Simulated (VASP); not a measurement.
HfB2, 3 atoms in the cell. It takes space group P6/mmm (No. 191, hexagonal). Conventional cell: a = 3.140 Å, b = 3.140 Å, c = 3.428 Å, α = 90.00°, β = 90.00°, γ = 120.00°. Hf (site symmetry 6/mmm) has 12 B at 2.49 Å and 8 Hf at 3.14 to 3.43 Å within 3.5 Å. B (site symmetry -6m2) has 3 B at 1.81 Å and 6 Hf at 2.49 Å within 2.5 Å. 

- Program: VASP 6.6.1
- Task: single point
- Functional: PBEsol
- Potentials or basis: VASP PAW PBE potentials, release 64 (Hf_pv, B)
- Cutoff: 500 eV
- k mesh: 13 × 13 × 10
- Occupations: gaussian, width 0.1 eV
- Spin: no spin polarisation
- Dipole correction: no
- Further INCAR settings: ALGO = Normal; EDIFF = 1e-06; NBANDS = 15

Potentials or basis: VASP PAW PBE potentials, release 64 (Hf_pv, B).

Run with:

```console
$ cat potpaw_PBE.64/Hf_pv/POTCAR potpaw_PBE.64/B/POTCAR > POTCAR
$ mpirun -np 1 vasp_std > vasp.out
```

Hardware: 1 thread of Intel Xeon 8481C (shared host).

Estimate the wall time of this run.

Wall time 25 s on 1 thread of Intel Xeon 8481C, with other jobs on the host, peak memory 0.18 GiB. Counts: scf iterations 13, k points 126.
